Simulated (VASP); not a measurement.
# TiTe2 (P-3m1) in VASP: notebook

TiTe2 is run at these levels: PBE+D3(BJ); tasks: relaxation of shape and atoms at fixed volume.

Everything below comes from runs of VASP 6.6.1. Logs are shortened: lines on timing, memory, paths and dates and some standing lists are left out, and cuts for length are marked.

**1. The cell of the first run**

The structure is trigonal, space group P-3m1 (No. 164). Conventional cell: a = 3.590 Å, b = 3.590 Å, c = 6.165 Å, α = 90.00°, β = 90.00°, γ = 120.00°. Ti (site symmetry -3m) has 6 Te at 2.69 Å and 6 Ti at 3.59 Å within 3.6 Å. Within 3.6 Å of Te (site symmetry 3m) lie 3 Ti at 2.69 Å and 9 Te at 3.43 to 3.59 Å.

**2. Relaxation of shape and atoms at fixed volume, PBE+D3(BJ) (22.94 Å³/atom)**

INCAR reads:

```
SYSTEM = TiTe2
  PREC = Accurate
  ENCUT = 500
  EDIFF = 1E-7
  ISMEAR = 0
  SIGMA = 0.1
  LREAL = .FALSE.
  LASPH = .TRUE.
  NELM = 120
  ALGO = Normal
  ISIF = 4
  LWAVE = .FALSE.
  LCHARG = .FALSE.
  GGA = PE
  IVDW = 12
  IBRION = 2
  NSW = 50
  EDIFFG = -0.01
  GGA_COMPAT = .FALSE.
  NELMIN = 4
```

KPOINTS reads:

```
Automatic mesh
0
G
  15 15 8
  0 0 0
```

POSCAR reads:

```
TiTe2
1.0
    3.5901477240      0.0000000000      0.0000000000
   -1.7950738620      3.1091591323      0.0000000000
    0.0000000000      0.0000000000      6.1645136505
Ti Te
1 2
Direct
    0.0000000000      0.0000000000      0.0000000000
    0.6666666667      0.3333333333      0.2786317027
    0.3333333333      0.6666666667      0.7213682973
```

Potentials or basis: VASP PAW PBE potentials, release 64 (Ti_sv, Te).

Run with:

```console
$ cat potpaw_PBE.64/Ti_sv/POTCAR potpaw_PBE.64/Te/POTCAR > POTCAR
$ mpirun -np 1 vasp_std > vasp.out
```

OUTCAR:

```text
SYSTEM = TiTe2
   PREC = Accurate
   ENCUT = 500
   EDIFF = 1E-7
   ISMEAR = 0
   LREAL = .FALSE.
   LASPH = .TRUE.
   NELM = 120
   ISIF = 4
   GGA = PE
   IVDW = 12
   IBRION = 2
   NSW = 50
   EDIFFG = -0.01
   NELMIN = 4
 IVDW          = 12

 ion  position               nearest neighbor table
   1  0.000  0.000  0.000-   2 2.69   3 2.69   3 2.69   2 2.69   2 2.69   3 2.69
   2  0.667  0.333  0.279-   1 2.69   1 2.69   1 2.69   3 3.43   3 3.43   3 3.43
   3  0.333  0.667  0.721-   1 2.69   1 2.69   1 2.69   2 3.43   2 3.43   2 3.43

  LATTYP: Found a hexagonal cell.
 ALAT       =     3.5901477240
 C/A-ratio  =     1.7170640666

  Lattice vectors:

 A1 = (   3.5901477240,   0.0000000000,   0.0000000000)
 A2 = (  -1.7950738620,   3.1091591323,   0.0000000000)
 A3 = (   0.0000000000,   0.0000000000,   6.1645136505)

Analysis of symmetry for initial positions (statically):
=====================================================================
 Subroutine PRICEL returns:
 Original cell was already a primitive cell.

 Routine SETGRP: Setting up the symmetry group for a
 hexagonal supercell.

 Subroutine GETGRP returns: Found 12 space group operations
 (whereof 12 operations were pure point group operations)
 out of a pool of 24 trial point group operations.

The static configuration has the point symmetry D_3d.

Analysis of symmetry for dynamics (positions and initial velocities):
=====================================================================
 Subroutine PRICEL returns:
 Original cell was already a primitive cell.

 Routine SETGRP: Setting up the symmetry group for a
 hexagonal supercell.

 Subroutine GETGRP returns: Found 12 space group operations
 (whereof 12 operations were pure point group operations)
 out of a pool of 24 trial point group operations.

The dynamic configuration has the point symmetry D_3d.

 Subroutine INISYM returns: Found 12 space group operations
 (whereof 12 operations are pure point group operations),
 and found     1 'primitive' translations

----------------------------------------------------------------------------------------

                                     Primitive cell

  volume of cell :      68.8104

  direct lattice vectors                    reciprocal lattice vectors
     3.590147724  0.000000000  0.000000000     0.278540070  0.160815185  0.000000000
    -1.795073862  3.109159132  0.000000000     0.000000000  0.321630369  0.000000000
     0.000000000  0.000000000  6.164513650     0.000000000  0.000000000  0.162218799

  length of vectors
     3.590147724  3.590147724  6.164513650     0.321630369  0.321630369  0.162218799

  position of ions in fractional coordinates (direct lattice)
     0.000000000  0.000000000  0.000000000
     0.666666667  0.333333333  0.278631703
     0.333333333  0.666666667  0.721368297

  ion indices of the primitive-cell ions
   primitive index   ion index
                 1           1
                 2           2
                 3           3

----------------------------------------------------------------------------------------

 KPOINTS: Automatic mesh

Automatic generation of k-mesh.
 Grid dimensions read from file:
 generate k-points for:   15   15    8

 Generating k-lattice:

  Cartesian coordinates                     Fractional coordinates (reciprocal lattice)
     0.018569338  0.010721012  0.000000000     0.066666667 -0.000000000  0.000000000
     0.000000000  0.021442025  0.000000000     0.000000000  0.066666667  0.000000000
     0.000000000  0.000000000  0.020277350     0.000000000  0.000000000  0.125000000

  Length of vectors
     0.021442025  0.021442025  0.020277350

  Shift w.r.t. Gamma in fractional coordinates (k-lattice)
     0.000000000  0.000000000  0.000000000

 Subroutine IBZKPT returns following result:
 ===========================================

 Found    192 irreducible k-points:

 Following reciprocal coordinates:
            Coordinates               Weight
  0.000000  0.000000  0.000000      1.000000
  0.066667  0.000000  0.000000      6.000000
  0.133333  0.000000  0.000000      6.000000
  0.200000  0.000000  0.000000      6.000000
  0.266667  0.000000  0.000000      6.000000
  0.333333  0.000000  0.000000      6.000000
[... 16 lines left out ...]
  0.333333  0.200000  0.000000     12.000000
  0.400000  0.200000  0.000000      6.000000
 [... further k-points ...]
   k-points           NKPTS =    192   k-points in BZ     NKDIM =    192   number of bands    NBANDS=     16
   number of dos      NEDOS =    301   number of ions     NIONS =      3
   total plane-waves  NPLWV =  37632
   dimension x,y,z NGX =    28 NGY =   28 NGZ =   48
   dimension x,y,z NGXF=    56 NGYF=   56 NGZF=   96
   ions per type =               1   2
   NGX,Y,Z   is equivalent  to a cutoff of  12.97, 12.97, 12.94 a.u.
   NGXF,Y,Z  is equivalent  to a cutoff of  25.93, 25.93, 25.89 a.u.
 SYSTEM =  TiTe2
   PREC   = accura    normal or accurate (medium, high low for compatibility)
   ISTART =      0    job   : 0-new  1-cont  2-samecut
   ICHARG =      2    charge: 1-file 2-atom 10-const
   ISPIN  =      1    spin polarized calculation?
   LNONCOLLINEAR =      F non collinear calculations
   LSORBIT =      F    spin-orbit coupling
   LASPH  =      T    aspherical Exc in radial PAW
   ENCUT  =  500.0 eV  36.75 Ry    6.06 a.u.   6.55  6.55 11.24*2*pi/ulx,y,z
   NELM   =    120;   NELMIN=  4; NELMDL= -5     # of ELM steps
   EDIFF  = 0.1E-06   stopping-criterion for ELM
   LREAL  =      F    real-space projection
   EDIFFG = -.1E-01   stopping-criterion for IOM
   NSW    =     50    number of steps for IOM
   IBRION =      2    ionic relax: 0-MD 1-quasi-New 2-CG
   NFREE  =      1    steps in history (QN), initial steepest desc. (CG)
   ISIF   =      4    stress and relaxation
   ISYM   =      2    0-nonsym 1-usesym 2-fastsym
   POTIM  = 0.5000    time-step for ionic-motion
   TEBEG  =    0.0;   TEEND  =   0.0 temperature during run
   PSTRESS=    0.0 pullay stress
   NELECT =      24.0000    total number of electrons
   NUPDOWN=      -1.0000    fix difference up-down
   EMIN   =  10.00;   EMAX   =-10.00  energy-range for DOS
   EFERMI =   0.00;   METHOD = LEGACY
   ISMEAR =     0;   SIGMA  =   0.10  broadening in eV -4-tet -1-fermi 0-gaus
   EFERMI_NEDOS =   21; number of points for ismear=-14 and -15
   IALGO  =     38    algorithm
   IMIX   =      4    mixing-type and parameters
     AMIX     =   0.40;   BMIX     =  1.00
     AMIX_MAG =   1.60;   BMIX_MAG =  1.00
  volume/ion in A,a.u.               =      22.94       154.79
  Fermi-wavevector in a.u.,A,eV,Ry     =   1.152375  2.177673 18.068108  1.327968
  Thomas-Fermi vector in A             =   2.289027
   LORBIT       =      0    0 simple, 1 ext, 2 COOP (PROOUT), +10 PAW based schemes
   GGA     = PE    functional components
   LHFCALC =     F    Hartree Fock is set to
   AEXX    =    0.0000 exact exchange contribution
   IVDW    =    12    specifies the selected vdW correction
   LEPSILON=     F    determine dielectric tensor
   LRPA    =     F    only Hartree local field effects (RPA)
 conjugate gradient relaxation of ions
 non-spin polarized calculation
 Gauss-broadening in eV      SIGMA  =   0.10
  energy-cutoff  :      500.00
  volume of cell :       68.81
 maximum number of plane-waves:      1786
 NGX is ok and might be reduce to    28

--------------------------------------- Ionic step        1  -------------------------------------------

 number of electron      23.9999997 magnetization

 Free energy of the ion-electron system (eV)
  ---------------------------------------------------
  ext. energy  EPLUGINS =         0.00000000
  ---------------------------------------------------
  free energy    TOTEN  =       -15.89203698 eV

  energy without entropy =      -15.88524977  energy(sigma->0) =      -15.88864338

------------------------ aborting loop because EDIFF is reached ----------------------------------------

 Edisp (eV)   -1.72211

 E8    (eV) :    -0.7965

  FORCE on cell =-STRESS in cart. coord.  units (eV):
  Direction    XX          YY          ZZ          XY          YZ          ZX
  --------------------------------------------------------------------------------------
  -------------------------------------------------------------------------------------
  Total       2.49618     2.49618     2.69177     0.00000    -0.00000     0.00000
  in kB      58.12081    58.12081    62.67509     0.00000    -0.00000     0.00000
  external pressure =       59.64 kB  Pullay stress =        0.00 kB
[... 145 lines left out ...]
  energy  without entropy=      -17.6132577738  energy(sigma->0) =      -17.61664552

--------------------------------------- Ionic step        5  -------------------------------------------

 number of electron      23.9999998 magnetization

 Free energy of the ion-electron system (eV)
  ---------------------------------------------------
  ext. energy  EPLUGINS =         0.00000000
  ---------------------------------------------------
  free energy    TOTEN  =       -15.89773192 eV

  energy without entropy =      -15.89099483  energy(sigma->0) =      -15.89436337

 E-fermi :   8.8858     XC(G=0): -10.6422

 val. band max:        8.8827068871   @ k =   0.3333   0.0000   0.5000
 cond. band min:       8.8900764300   @ k =   0.3333   0.0667   0.3750
 fundamental gap:      0.0073695429
 Fermi energy:         8.8857793429

 k-point     1 :       0.0000    0.0000    0.0000
  band No.  band energies     occupation
      1     -48.3108      2.00000
      2     -24.5848      2.00000
      3     -24.5848      2.00000
      4     -24.5756      2.00000
      5      -4.5717      2.00000
      6      -2.4067      2.00000
[... 8 lines left out ...]
     15      10.4487      0.00000
     16      12.0230      0.00000
[... 420 lines left out ...]
  band No.  band energies     occupation
      1     -48.3039      2.00000
      2     -24.6513      2.00000
      3     -24.6186      2.00000
      4     -24.5556      2.00000
      5      -2.0266      2.00000
      6      -1.7227      2.00000
[... 8 lines left out ...]
     15      10.6582      0.00000
     16      11.3730      0.00000

 [... further k-points ...]

------------------------ aborting loop because EDIFF is reached ----------------------------------------

 Edisp (eV)   -1.72237

 E8    (eV) :    -0.7966

  FORCE on cell =-STRESS in cart. coord.  units (eV):
  Direction    XX          YY          ZZ          XY          YZ          ZX
  --------------------------------------------------------------------------------------
  -------------------------------------------------------------------------------------
  Total       2.20342     2.20342     2.19638     0.00000     0.00000     0.00000
  in kB      51.30434    51.30434    51.14042     0.00000     0.00000     0.00000
  external pressure =       51.25 kB  Pullay stress =        0.00 kB
[... 18 lines left out ...]
  FREE ENERGIE OF THE ION-ELECTRON SYSTEM (eV)
  ---------------------------------------------------
  free  energy   TOTEN  =       -17.6200980658 eV

  energy  without entropy=      -17.6133609721  energy(sigma->0) =      -17.61672952

 reached required accuracy - stopping structural energy minimisation
```

It took 13 min on 1 thread of Oxide Virtual Turin-like, shared host; peak memory 0.33 GiB.

Results:

* Free energy: -17.6201 eV
* Energy gained by relaxing: 2.0 meV/atom
* Ionic steps: 5
* Pressure after relaxing: 5.1 GPa
* Band gap on the k mesh: zero (bands 12 and 13 overlap by 0.88 eV)
* Dispersion energy per atom: -0.574 eV

The path:
```
step  energy change (eV)  largest force (eV/Å)  pressure (GPa)  volume (Å³)
   1              0.0000                0.2841            5.96        68.81
   2             -0.0052                0.0880            5.38        68.81
   3             -0.0057                0.0103            5.15        68.81
   4             -0.0059                0.0046            5.13        68.81
   5             -0.0060                0.0003            5.12        68.81
```

Final structure:
```yaml
crystal:
  lattice:
    - [3.59057, 0.00000, 0.00000]
    - [-1.79529, 3.10953, 0.00000]
    - [0.00000, 0.00000, 6.16306]
  atoms:
    - { symbol: Ti, position: [0.00000, 0.00000, 0.00000] }
    - { symbol: Te, position: [0.66667, 0.33333, 0.28207] }
    - { symbol: Te, position: [0.33333, 0.66667, 0.71793] }
```

Caveat: spin-orbit coupling is left out, which moves the levels of the heavy elements.

**3. Relaxation of shape and atoms at fixed volume, PBE+D3(BJ) (23.69 Å³/atom)**

This run uses another cell than the first one, of 23.69 Å³/atom.

INCAR reads:

```
SYSTEM = TiTe2
ALGO = Normal ; EDIFF = 1E-7
EDIFFG = -0.01 ; ENCUT = 500
GGA = PE ; GGA_COMPAT = .False.
IBRION = 2 ; ISIF = 4
ISMEAR = 0 ; IVDW = 12
LASPH = .True. ; LCHARG = .False.
LREAL = .False. ; LWAVE = .False.
NELM = 120 ; NELMIN = 4
NSW = 50 ; PREC = Accurate
SIGMA = 0.1
```

KPOINTS reads:

```
k-points
0
Gamma
  15 15 8
  0 0 0
```

POSCAR reads:

```
TiTe2
1.0
    3.6278600894      0.0000000000      0.0000000000
   -1.8139300447      3.1418189988      0.0000000000
    0.0000000000      0.0000000000      6.2360395067
Ti Te
1 2
Direct
    0.0000000000      0.0000000000      0.0000000000
    0.6666666667      0.3333333333      0.2750585116
    0.3333333333      0.6666666667      0.7249414884
```

Potentials or basis: VASP PAW PBE potentials, release 64 (Ti_sv, Te).

Run with:

```console
$ cat potpaw_PBE.64/Ti_sv/POTCAR potpaw_PBE.64/Te/POTCAR > POTCAR
$ mpirun -np 1 vasp_std > vasp.out
```

It took 15 min on 1 thread of Oxide Virtual Turin-like, shared host; peak memory 0.34 GiB.

It converged, with:

```
Free energy                : -17.6775 eV
Energy gained by relaxing  : 2.1 meV/atom
Ionic steps                : 5
Pressure after relaxing    : 3.0 GPa
Band gap on the k mesh     : zero (bands 12 and 13 overlap by 0.88 eV)
Dispersion energy per atom : -0.556 eV
```

The path:
```
step  energy change (eV)  largest force (eV/Å)  pressure (GPa)  volume (Å³)
   1              0.0000                0.2765            3.87        71.08
   2             -0.0051                0.0998            3.32        71.08
   3             -0.0058                0.0112            3.05        71.08
   4             -0.0061                0.0056            3.03        71.08
   5             -0.0062                0.0016            3.00        71.08
```

Final structure:
```
CELL_PARAMETERS angstrom
3.63046 0.00000 0.00000
-1.81523 3.14407 0.00000
0.00000 0.00000 6.22709
ATOMIC_POSITIONS crystal
Ti 0.00000 0.00000 0.00000
Te 0.66667 0.33333 0.27876
Te 0.33333 0.66667 0.72124
```

Levels at points of the mesh, in eV from the Fermi level:
| k point | band 10 | band 11 | band 12 | band 13 | band 14 | band 15 |
| --- | --- | --- | --- | --- | --- | --- |
| (0.00, 0.00, 0.00) | 0.16 | 0.48 | 0.48 | 0.97 | 1.45 | 1.45 |
| (0.00, 0.00, 0.50) | -1.48 | 0.46 | 0.46 | 0.87 | 0.87 | 1.20 |

Caveat: spin-orbit coupling is left out, which moves the levels of the heavy elements.
